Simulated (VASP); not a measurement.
The system is GeW.

```
Ge W
1.0
     0.00000    2.45628    2.45628
     2.45628    0.00000    2.45628
     2.45628    2.45628    0.00000
Ge W
1 1
Direct
  0.50000 0.50000 0.50000
  0.00000 0.00000 0.00000
```

The cell was generated, and may not be a known phase.

| Property | Result |
| --- | --- |
| Program | VASP 6.6.1 |
| Task | relaxation of cell and atoms |
| Functional | PBE |
| Potentials or basis | VASP PAW PBE potentials, release 64 (Ge_d, W_sv) |
| Cutoff | 500 eV |
| k mesh | 7 × 7 × 7 |
| Occupations | gaussian, width 0.2 eV |
| Spin | no spin polarisation |

At the start: pressure 34.8 GPa; volume 14.82 Å³/atom.

Problem. Where does the relaxation end?

Solution. Over 4 steps the energy falls by 220.8 meV/atom and the volume is 17.18 Å³/atom (+15.9 %); space group Fm-3m (No. 225, to 0.1 Å) before and after.

The path:
| step | energy change (eV) | largest force (eV/Å) | pressure (GPa) | volume (Å³) |
| --- | --- | --- | --- | --- |
| 1 | 0.0000 | 0.0000 | 34.82 | 29.64 |
| 2 | 0.7604 | 0.0000 | -25.51 | 45.71 |
| 3 | -0.4385 | 0.0000 | -2.24 | 34.73 |
| 4 | -0.4416 | 0.0000 | -0.41 | 34.35 |

Final structure:
```
Ge W
1.0
     0.00000    2.58012    2.58012
     2.58012    0.00000    2.58012
     2.58012    2.58012    0.00000
Ge W
1 1
Direct
  0.50000 0.50000 0.50000
  0.00000 0.00000 0.00000
```

Caveat: the volume moved by over 15 % at a fixed basis, so the end points are rough.

Cost: the PBE cell relaxation behind this (2 atoms in its input) took 45 s of wall time on one MPI rank of Intel Xeon (Emerald Rapids). Command: `mpirun -np 1 vasp_std > vasp.out`. The host was shared with other jobs, which can slow a run.
